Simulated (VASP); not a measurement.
# CdGeAs2: single point with LDA

CdGeAs2:

```
CELL_PARAMETERS angstrom
-2.93713 2.93713 5.61312
2.93713 -2.93713 5.61312
2.93713 2.93713 -5.61312
ATOMIC_POSITIONS crystal
Cd 0.50000 0.50000 0.00000
Cd 0.25000 0.75000 0.50000
As 0.10100 0.12500 0.47600
As 0.37500 0.89900 0.02400
As 0.64900 0.62500 0.52400
As 0.87500 0.35100 0.97600
Ge 0.75000 0.25000 0.50000
Ge 0.00000 0.00000 0.00000
```

- Program: VASP 6.6.1
- Task: single point
- Functional: LDA
- Potentials or basis: VASP PAW LDA potentials, release 64 (Cd, As, Ge_d)
- Cutoff: 520 eV
- k mesh: 6 × 6 × 6
- Occupations: fermi-dirac, width 0.05 eV
- Spin: no spin polarisation
- Dipole correction: no
- Further INCAR settings: ALGO = Normal; EDIFF = 1e-07; NBANDS = 46

```yaml
Pressure: 0.4 GPa
Largest_force: 0.016 eV/Å
Band_gap_on_the_k_mesh: 0.20 eV
```

Forces on the atoms (eV/Å):
```
Cd   0.000  0.000  0.000
Cd   0.000  0.000  0.000
As   0.000 -0.016  0.000
As   0.016  0.000  0.000
As   0.000  0.016  0.000
As  -0.016  0.000  0.000
Ge   0.000  0.000  0.000
Ge   0.000  0.000  0.000
```

Levels at points of the mesh, in eV from the valence-band top:
| k point | band 32 | band 33 | band 34 | band 35 | band 36 | band 37 | band 38 | band 39 | band 40 | band 41 |
| --- | --- | --- | --- | --- | --- | --- | --- | --- | --- | --- |
| (0.00, 0.00, 0.00) | -2.20 | -2.20 | -0.05 | 0.00 | 0.00 | 0.20 | 1.28 | 1.76 | 2.96 | 2.96 |
| (0.50, 0.00, 0.00) | -2.61 | -2.14 | -1.54 | -1.28 | -0.65 | 1.93 | 2.12 | 2.69 | 3.49 | 4.02 |
| (0.50, 0.50, 0.00) | -1.75 | -1.04 | -1.04 | -0.51 | -0.51 | 0.73 | 0.73 | 2.59 | 2.59 | 3.89 |
| (0.50, 0.50, 0.50) | -2.29 | -1.81 | -1.81 | -0.99 | -0.99 | 1.38 | 1.38 | 1.57 | 1.57 | 2.65 |

It took 7.7 min on 1 thread of Intel(R) Xeon(R) Platinum 8275CL CPU @ 3.00GHz (Skylake/Cascade Lake), with other jobs on the host, peak memory 0.46 GiB.

Caveat: semilocal functionals underestimate gaps, and a narrow one can read as zero.
